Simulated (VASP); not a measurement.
# HfB2 (P6/mmm) in VASP: notebook

HfB2 is run at these levels: LDA; tasks: single point, relaxation of shape and atoms at fixed volume.

Program: VASP 6.6.1. These are calculated values, not measurements. Logs are shortened: lines on timing, memory, paths and dates and some standing lists are left out, and cuts for length are marked.

## 1. The cell of the first run

The structure is hexagonal, space group P6/mmm (No. 191). Conventional cell: a = 3.159 Å, b = 3.159 Å, c = 3.501 Å, α = 90.00°, β = 90.00°, γ = 120.00°. Within 3.3 Å of Hf (site symmetry 6/mmm) lie 12 B at 2.53 Å and 6 Hf at 3.16 Å. Within 2.4 Å of B (site symmetry -6m2) lie 3 B at 1.82 Å.

## 2. Single point, LDA (10.08 Å³/atom)

INCAR

```
ALGO = Normal
EDIFF = 1E-6
ENCUT = 500
GGA_COMPAT = F
ISIF = 2
ISMEAR = 0
LASPH = T
LCHARG = F
LREAL = F
LWAVE = F
NBANDS = 15
NELM = 120
PREC = Accurate
SIGMA = 0.1
```

KPOINTS

```
k-points
0
Gamma
  15 15 12
```

POSCAR

```
HfB2
1.0
    3.1586775181      0.0000000000      0.0000000000
   -1.5793387591      2.7354949730      0.0000000000
    0.0000000000      0.0000000000      3.5010034405
Hf B
1 2
Direct
    0.0000000000      0.0000000000      0.0000000000
    0.3333333333      0.6666666667      0.5000000000
    0.6666666667      0.3333333333      0.5000000000
```

Potentials or basis: VASP PAW LDA potentials, release 64 (Hf_pv, B).

The run is started by

```bash
$ cat potpaw_LDA.64/Hf_pv/POTCAR potpaw_LDA.64/B/POTCAR > POTCAR
$ mpirun -np 1 vasp_std > vasp.out
```

OUTCAR:

```text
EDIFF = 1E-6
   ENCUT = 500
   ISIF = 2
   ISMEAR = 0
   LASPH = T
   LREAL = F
   NELM = 120
   PREC = Accurate

 ion  position               nearest neighbor table
   1  0.000  0.000  0.000-   2 2.53   3 2.53   2 2.53   3 2.53   2 2.53   2 2.53   3 2.53   3 2.53
                             3 2.53   3 2.53   2 2.53   2 2.53
   2  0.333  0.667  0.500-   3 1.82   3 1.82   3 1.82   1 2.53   1 2.53   1 2.53   1 2.53   1 2.53
                             1 2.53
   3  0.667  0.333  0.500-   2 1.82   2 1.82   2 1.82   1 2.53   1 2.53   1 2.53   1 2.53   1 2.53
                             1 2.53

  LATTYP: Found a hexagonal cell.
 ALAT       =     3.1586775181
 C/A-ratio  =     1.1083763444

  Lattice vectors:

 A1 = (   3.1586775181,   0.0000000000,   0.0000000000)
 A2 = (  -1.5793387591,   2.7354949730,   0.0000000000)
 A3 = (   0.0000000000,   0.0000000000,   3.5010034405)

Analysis of symmetry for initial positions (statically):
=====================================================================
 Subroutine PRICEL returns:
 Original cell was already a primitive cell.

 Routine SETGRP: Setting up the symmetry group for a
 hexagonal supercell.

 Subroutine GETGRP returns: Found 24 space group operations
 (whereof 24 operations were pure point group operations)
 out of a pool of 24 trial point group operations.

The static configuration has the point symmetry D_6h.

Analysis of symmetry for dynamics (positions and initial velocities):
=====================================================================
 Subroutine PRICEL returns:
 Original cell was already a primitive cell.

 Routine SETGRP: Setting up the symmetry group for a
 hexagonal supercell.

 Subroutine GETGRP returns: Found 24 space group operations
 (whereof 24 operations were pure point group operations)
 out of a pool of 24 trial point group operations.

The dynamic configuration has the point symmetry D_6h.

 Subroutine INISYM returns: Found 24 space group operations
 (whereof 24 operations are pure point group operations),
 and found     1 'primitive' translations

----------------------------------------------------------------------------------------

                                     Primitive cell

  volume of cell :      30.2506

  direct lattice vectors                    reciprocal lattice vectors
     3.158677518  0.000000000  0.000000000     0.316588191  0.182782277  0.000000000
[... 99 lines left out ...]
   NELECT =      16.0000    total number of electrons
   NUPDOWN=      -1.0000    fix difference up-down
   EMIN   =  10.00;   EMAX   =-10.00  energy-range for DOS
   EFERMI =   0.00;   METHOD = LEGACY
   ISMEAR =     0;   SIGMA  =   0.10  broadening in eV -4-tet -1-fermi 0-gaus
   EFERMI_NEDOS =   21; number of points for ismear=-14 and -15
   IALGO  =     38    algorithm
   IMIX   =      4    mixing-type and parameters
     AMIX     =   0.40;   BMIX     =  1.00
     AMIX_MAG =   1.60;   BMIX_MAG =  1.00
  volume/ion in A,a.u.               =      10.08        68.05
  Fermi-wavevector in a.u.,A,eV,Ry     =   1.323946  2.501895 23.848738  1.752833
  Thomas-Fermi vector in A             =   2.453517
   LORBIT       =      0    0 simple, 1 ext, 2 COOP (PROOUT), +10 PAW based schemes
   GGA     = CA    functional components
   LHFCALC =     F    Hartree Fock is set to
   AEXX    =    0.0000 exact exchange contribution
   IVDW    =     0    specifies the selected vdW correction
   LEPSILON=     F    determine dielectric tensor
   LRPA    =     F    only Hartree local field effects (RPA)
 non-spin polarized calculation
 Gauss-broadening in eV      SIGMA  =   0.10
  energy-cutoff  :      500.00
  volume of cell :       30.25
 maximum number of plane-waves:       786
 NGX is ok and might be reduce to    24

 number of electron      15.9999998 magnetization

 Free energy of the ion-electron system (eV)
  ---------------------------------------------------
  ext. energy  EPLUGINS =         0.00000000
  ---------------------------------------------------
  free energy    TOTEN  =       -28.88072520 eV

  energy without entropy =      -28.87956603  energy(sigma->0) =      -28.88014562

 E-fermi :   7.5196     XC(G=0): -12.6396

 val. band max:        7.4937436039   @ k =   0.4000   0.1333   0.0000
 cond. band min:       7.5295563778   @ k =   0.0667   0.0667   0.4167
 fundamental gap:      0.0358127739
 Fermi energy:         7.5196084537

 k-point     1 :       0.0000    0.0000    0.0000
  band No.  band energies     occupation
      1     -23.0336      2.00000
      2     -22.5420      2.00000
      3     -22.5420      2.00000
      4      -5.9534      2.00000
      5       4.5484      2.00000
      6       4.6635      2.00000
      7       4.6635      2.00000
      8       4.8155      2.00000
      9      11.3564      0.00000
     10      11.3564      0.00000
     11      12.0070      0.00000
     12      12.0070      0.00000
     13      12.4675      0.00000
     14      12.4675      0.00000
[... 401 lines left out ...]
      2     -22.8975      2.00000
      3     -22.8744      2.00000
      4      -1.3911      2.00000
      5      -1.0524      2.00000
      6       1.5610      2.00000
      7       4.0047      2.00000
      8       6.4677      2.00000
      9       7.2630      1.99972
     10      10.4174      0.00000
     11      11.9889      0.00000
     12      14.2241      0.00000
     13      16.1878      0.00000
     14      17.3979      0.00000
     15      17.6337      0.00000

 [... further k-points ...]

------------------------ aborting loop because EDIFF is reached ----------------------------------------

  FORCE on cell =-STRESS in cart. coord.  units (eV):
  Direction    XX          YY          ZZ          XY          YZ          ZX
  --------------------------------------------------------------------------------------
  -------------------------------------------------------------------------------------
  Total       -2.6352852     -2.6352852     -2.5750073      0.0000000     -0.0000000      0.0000000
  in kB     -139.5739804   -139.5739804   -136.3814495      0.0000000     -0.0000000      0.0000000
  external PRESSURE =    -138.5098035 kB  Pullay stress =       0.0000000 kB

 VOLUME and BASIS-vectors are now :
 -----------------------------------------------------------------------------
  energy-cutoff  :      500.00
  volume of cell :       30.25
      direct lattice vectors                 reciprocal lattice vectors
     3.158677518  0.000000000  0.000000000     0.316588191  0.182782277  0.000000000
    -1.579338759  2.735494973  0.000000000     0.000000000  0.365564554  0.000000000
     0.000000000  0.000000000  3.501003440     0.000000000  0.000000000  0.285632396

 POSITION                                       TOTAL-FORCE (eV/Angst)
 -----------------------------------------------------------------------------------
      0.00000      0.00000      0.00000        -0.000000      0.000000      0.000000
     -0.00000      1.82366      1.75050         0.000000     -0.000000      0.000000
      1.57934      0.91183      1.75050        -0.000000      0.000000      0.000000
 -----------------------------------------------------------------------------------
    total drift:                               -0.000000      0.000000      0.000000

  FREE ENERGIE OF THE ION-ELECTRON SYSTEM (eV)
  ---------------------------------------------------
  free  energy   TOTEN  =       -28.8807251971 eV

  energy  without entropy=      -28.8795660344  energy(sigma->0) =      -28.88014562
```

OSZICAR:

```text
N       E                     dE             d eps       ncg     rms          rms(c)
DAV:   1     0.246503712557E+02    0.24650E+02   -0.77310E+03  5678   0.975E+02
DAV:   2    -0.298643331282E+02   -0.54515E+02   -0.51031E+02  7607   0.215E+02
DAV:   3    -0.313318397972E+02   -0.14675E+01   -0.14617E+01  7357   0.260E+01
DAV:   4    -0.313380988927E+02   -0.62591E-02   -0.62565E-02  6783   0.207E+00
DAV:   5    -0.313381405256E+02   -0.41633E-04   -0.41632E-04  7343   0.146E-01    0.514E+01
DAV:   6    -0.289964890967E+02    0.23417E+01   -0.29379E+00  6846   0.122E+01    0.381E+01
DAV:   7    -0.289368161611E+02    0.59673E-01   -0.83154E-01  7301   0.656E+00    0.123E+01
DAV:   8    -0.288853786898E+02    0.51437E-01   -0.20435E-01  6664   0.337E+00    0.169E+00
DAV:   9    -0.288810077748E+02    0.43709E-02   -0.18791E-02  6692   0.108E+00    0.514E-01
DAV:  10    -0.288807207251E+02    0.28705E-03   -0.88992E-04  7119   0.249E-01    0.242E-01
DAV:  11    -0.288807275605E+02   -0.68354E-05   -0.68345E-05  6965   0.605E-02    0.108E-01
DAV:  12    -0.288807252300E+02    0.23304E-05   -0.38474E-06  6769   0.141E-02    0.647E-03
DAV:  13    -0.288807251971E+02    0.32948E-07   -0.28403E-07  3535   0.426E-03
   1 F= -.28880725E+02 E0= -.28880146E+02  d E =-.115916E-02
```

stdout:

```text
POSCAR found type information on POSCAR HfB
 POSCAR found :  2 types and       3 ions
 scaLAPACK will be used
 LDA part: xc-table for (Slater(with rela. corr.)+CA(PZ))
 , standard interpolation
 POSCAR, INCAR and KPOINTS ok, starting setup
 FFT: planning ... GRIDC
 FFT: planning ... GRID_SOFT
 FFT: planning ... GRID
 WAVECAR not read
 entering main loop
```

It took 49 s on 1 thread of Intel Xeon 8259CL, shared host; peak memory 0.2 GiB.

What came out:

```yaml
Free_energy: -28.8807 eV
Pressure: -13.9 GPa
Band_gap_on_the_k_mesh: zero (bands 8 and 9 overlap by 1.00 eV)
```

Caveat: the cell stands under tension; spin-orbit coupling is left out, which moves the levels of the heavy elements.

## 3. Single point, LDA (10.37 Å³/atom)

This run uses another cell than the first one, of 10.37 Å³/atom.

INCAR

```
ALGO = Normal ; EDIFF = 1E-6
ENCUT = 500 ; GGA = CA
GGA_COMPAT = F ; ISIF = 2
ISMEAR = 0 ; LASPH = T
LCHARG = T ; LELF = T
LREAL = F ; LVHAR = T
LWAVE = F ; NBANDS = 15
NELM = 120 ; PREC = Accurate
SIGMA = 0.1
```

KPOINTS is that of step 2.

POSCAR

```
HfB2
1.0
    3.1853170417      0.0000000000      0.0000000000
   -1.5926585209      2.7585654772      0.0000000000
    0.0000000000      0.0000000000      3.5401235460
Hf B
1 2
Direct
    0.0000000000      0.0000000000      0.0000000000
    0.3333333333      0.6666666667      0.5000000000
    0.6666666667      0.3333333333      0.5000000000
```

Potentials or basis: VASP PAW LDA potentials, release 64 (Hf_pv, B).

The run is started by

```bash
$ cat potpaw_LDA.64/Hf_pv/POTCAR potpaw_LDA.64/B/POTCAR > POTCAR
$ mpirun -np 1 vasp_std > vasp.out
```

Run time: 49 s. Hardware: 1 thread of Intel Xeon 8259CL, shared host; peak memory 0.2 GiB.

It converged, with:

| Item | Value |
| --- | --- |
| Free energy | -28.7913 eV |
| Pressure | -19.7 GPa |
| Band gap on the k mesh | zero (bands 8 and 9 overlap by 0.99 eV) |

Stress tensor (GPa, compression positive):
```
-19.73   0.00   0.00
  0.00 -19.73   0.00
  0.00   0.00 -19.51
```

Levels at points of the mesh, in eV from the Fermi level:
```
           k point  band 4  band 5  band 6  band 7  band 8  band 9  band 10  band 11  band 12  band 13
(0.00, 0.00, 0.00)  -13.31   -2.91   -2.78   -2.78   -2.73    3.70     3.70     4.32     4.32     4.86
(0.00, 0.00, 0.50)  -11.06   -8.12   -1.15   -1.15    0.29    0.29     0.90     0.90     1.97     4.98
```

Caveat: the cell stands under tension; spin-orbit coupling is left out, which moves the levels of the heavy elements.

## 4. Relaxation of shape and atoms at fixed volume, LDA (8.66 Å³/atom)

This run uses another cell than the first one, of 8.66 Å³/atom.

INCAR

```
PREC     = Accurate       # precision mode
ENCUT    = 500            # plane-wave cutoff, eV
EDIFF    = 1E-7           # SCF threshold, eV
ISMEAR   = 0              # smearing method
SIGMA    = 0.1            # smearing width, eV
LREAL    = False          # projectors in reciprocal space
LASPH    = True           # aspherical terms in the spheres
NELM     = 120            # most SCF steps
ALGO     = Normal         # electronic algorithm
ISIF     = 4              # what is computed and relaxed
LWAVE    = False          # write WAVECAR
LCHARG   = False          # write CHGCAR
GGA      = CA             # functional
IBRION   = 2              # ionic algorithm
NSW      = 50             # ionic steps
EDIFFG   = -0.01          # ionic threshold
GGA_COMPAT= False        
NELMIN   = 4
```

KPOINTS

```
regular mesh
0
Gamma
  15 15 12
```

POSCAR

```
HfB2
1.0
    3.0114530360      0.0000000000      0.0000000000
   -1.5057265180      2.6079948314      0.0000000000
    0.0000000000      0.0000000000      3.3066364891
Hf B
1 2
Direct
    0.0000000000      0.0000000000      0.0000000000
    0.3333333333      0.6666666667      0.5000000000
    0.6666666667      0.3333333333      0.5000000000
```

The run is started by

```bash
$ cat potpaw_LDA.64/Hf_pv/POTCAR potpaw_LDA.64/B/POTCAR > POTCAR
$ mpirun -np 1 vasp_std > vasp.out
```

Wall time 31 s (1 thread of Intel Xeon 8259CL, shared host); peak memory 0.18 GiB.

The run converged. Its results:

* Free energy: -28.7055 eV
* Pressure after relaxing: 32.4 GPa
* Band gap on the k mesh: zero (bands 8 and 9 overlap by 1.11 eV)

Stress tensor (GPa, compression positive):
```
32.37  0.00  0.00
 0.00 32.37  0.00
 0.00  0.00 32.61
```

Final structure:
```
CELL_PARAMETERS angstrom
3.01145 0.00000 0.00000
-1.50573 2.60799 0.00000
0.00000 0.00000 3.30664
ATOMIC_POSITIONS crystal
Hf 0.00000 0.00000 0.00000
B 0.33333 0.66667 0.50000
B 0.66667 0.33333 0.50000
```

Levels at points of the mesh, in eV from the Fermi level:
| k point | band 4 | band 5 | band 6 | band 7 | band 8 | band 9 | band 10 | band 11 | band 12 |
| --- | --- | --- | --- | --- | --- | --- | --- | --- | --- |
| (0.00, 0.00, 0.00) | -14.31 | -3.34 | -3.27 | -3.27 | -2.52 | 4.64 | 4.64 | 5.44 | 5.57 |
| (0.00, 0.00, 0.50) | -11.14 | -8.79 | -1.26 | -1.26 | 0.21 | 0.21 | 1.05 | 1.05 | 2.72 |

Caveat: spin-orbit coupling is left out, which moves the levels of the heavy elements.

## 5. Summary

```tsv
task	cell	gap on the mesh (eV)	pressure (GPa)
single point	a = 3.159, b = 3.159, c = 3.501 Å, angles 90.0, 90.0, 120.0°, 3 atoms	none	-13.9
single point	a = 3.185, b = 3.185, c = 3.540 Å, angles 90.0, 90.0, 120.0°, 3 atoms	none	-19.7
relaxation of shape and atoms at fixed volume	relaxed from a = 3.011, b = 3.011, c = 3.307 Å, angles 90.0, 90.0, 120.0°, 3 atoms	none	32.4
```

Alike in all rows: level LDA; potentials or basis VASP PAW LDA potentials, release 64 (Hf_pv, B); no spin polarisation; k mesh 15 × 15 × 12; cutoff (eV) 500; smearing gaussian 0.1 eV.

Caveats: spin-orbit coupling is left out, which moves the levels of the heavy elements; the cell stands under tension (at least some runs).

Total energies depend on the potentials used, so only differences within one code and one set of settings carry meaning.

The gap in the log of VASP goes by the Fermi energy; the results here count the filled bands.